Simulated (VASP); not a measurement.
A run of VASP 6.6.1 is set up as follows.

Contents of INCAR:

```
SYSTEM = Si30Sn
PREC = Accurate
ENCUT = 400
EDIFF = 1E-6
ISMEAR = -1
SIGMA = 0.01
LREAL = Auto
LASPH = .True.
NELM = 200
ALGO = Normal
ISIF = 2
LWAVE = .False.
LCHARG = .False.
ISPIN = 2
MAGMOM = 0.01 0.01 0.01 0.01 0 0 0 0.01 0.03 0.06 0.01 0.01 0 0.01 0 0 0 0 0.01 0.01 0.01 0.01 0.01 0 0.02 0.02 0 0.01 0.01 0.01 0.01
LORBIT = 11
NUPDOWN = 1.0
GGA = PE
NELECT = 135.0
NBANDS = 92
GGA_COMPAT = .False.
```

The input KPOINTS:

```
Automatic mesh
0
Gamma
  1 1 1
  0 0 0
```

File POSCAR:

```
Si30Sn
1.0
   -5.4697269700      5.4697269700      5.4697269700
    5.4697269700     -5.4697269700      5.4697269700
    5.4697269700      5.4697269700     -5.4697269700
Si Sn
30 1
Direct
    0.0065502355      0.0064294800      0.2587387831
    0.0054433247      0.2599197378      0.0089974326
    0.0029191585      0.4975360772      0.7435094151
    0.0011698024      0.7453346433      0.4987452783
    0.2372711668     -0.0103194365     -0.0089190924
    0.2403307345      0.2508618817      0.7546659134
    0.2398097761      0.7510644540      0.2519587372
    0.5058331093     -0.0009280171      0.7536352404
    0.4899610190      0.2549958175      0.4992522506
    0.4940671655      0.4981342789      0.2539704464
    0.5050457756      0.7551044179      0.0038653666
    0.7458303719     -0.0013929397      0.5021390492
    0.7357122251      0.2498640257      0.2506960599
    0.7454915981      0.4999541138     -0.0021843869
    0.7291490091      0.7549609921      0.7567009327
   -0.0013151479      0.0027974888      0.5051981598
   -0.0141718225      0.2469645208      0.2478069760
   -0.0018697460      0.5043918124      0.0002454419
   -0.0247901770      0.7380883949      0.7381056718
    0.2518182366      0.0064170479      0.2506937746
    0.2497651176      0.2495984731      0.0087738383
    0.2659910646      0.5055127093      0.7540427562
    0.2610953907      0.7501777552      0.5050018063
    0.4931172095      0.0000750494      0.0004671166
    0.4865923865      0.2509405876      0.7475661989
    0.4878075294      0.7477475608      0.2531610824
    0.7587843091      0.0107095839      0.7584489176
    0.7456832896      0.2539113940      0.5026459301
    0.7492454418      0.5024080754      0.2531305507
    0.7551753538      0.7564490006      0.0111359306
    0.3867994713      0.5176304988      0.5217631548
```

Potentials or basis: VASP PAW PBE potentials, release 64 (Si, Sn_d).

Command:

```bash
$ cat potpaw_PBE.64/Si/POTCAR potpaw_PBE.64/Sn_d/POTCAR > POTCAR
$ mpirun -np 1 vasp_gam > vasp.out
```

(1) Estimate the largest force.

## Answers

(1) 0.015 eV/Å.

Caveat: the k points lie up to 0.81 Å⁻¹ apart, too coarse for converged energies, forces and pressures; the cell carries a net charge on a neutralising background, which shifts energy and pressure; the total moment is fixed, so each spin has its own Fermi level and the state may be an excited one.

Time and hardware: the PBE single point behind this (31 atoms in its input) took 2.7 min (wall time) on one MPI rank of Intel Xeon (Emerald Rapids). The host was shared, so the time is rough.
